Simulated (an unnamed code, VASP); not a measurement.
# Two plane-wave programs on ScAl2P3

```
CELL_PARAMETERS angstrom
2.64322 1.52606 4.46465
-2.64322 1.52606 4.46465
0.00000 -3.05212 4.46465
ATOMIC_POSITIONS crystal
Sc 0.50000 0.50000 0.50000
Al 0.12267 0.12267 0.12267
Al 0.87733 0.87733 0.87733
P 0.50000 0.00000 0.50000
P 0.00000 0.50000 0.50000
P 0.50000 0.50000 0.00000
```

Change from the starting cell: species swapped into the Er2Fe3Cu type (R-3m, No. 166).

Alike in both runs: task single point; functional PBE; k mesh 6 × 6 × 6; occupations gaussian, width 0.1 eV; no spin polarisation.

|  | VASP | unnamed code |
| --- | --- | --- |
| version | VASP 6.6.1 | unnamed code |
| potentials or method | VASP PAW PBE potentials, release 64 (Sc_sv, Al, P) | scalar-relativistic, plane waves, PAW |
| plane-wave cutoff (eV) | 520 | 420 |
| valence electrons in the cell | 32 | 32 |

The unnamed code gave:

| Item | Value |
| --- | --- |
| gap on the k mesh at the Fermi level (eV) | none |
| pressure (GPa) | -4.6 |
| traceless stress, the component that is largest in VASP (GPa) | -1.54 |
| rms of the force components (eV/Å) | 0.022 |

Task: Estimate VASP's values.

Result: gap on the k mesh at the Fermi level (eV): none; pressure (GPa): -4.6; traceless stress, the component that is largest in VASP (GPa): -1.43; rms of the force components (eV/Å): 0.022.

Atom by atom the forces differ by 0.001 eV/Å (rms over components). A gap of «none» marks a metal or a gap that the smearing closes.

Run times:

|  | VASP | unnamed code |
| --- | --- | --- |
| wall time | not given | 11 s |
| run on | 1 core | 1 thread |
| processor | Intel Xeon 6975P-C (Granite Rapids) | Intel Xeon at 2.5 GHz (Skylake/Cascade Lake) |
| launch command | `mpirun -np 1 vasp_std > vasp.out` | `dft run input.yaml --threads 1 --pin off --max-ram 2560MiB --backend cpu --events-out ev --progress --plain --runs-dir out` |

Each run was timed once on a host shared with other jobs, which can slow it. A time includes anything else that the run computed. The unnamed code was a development build.
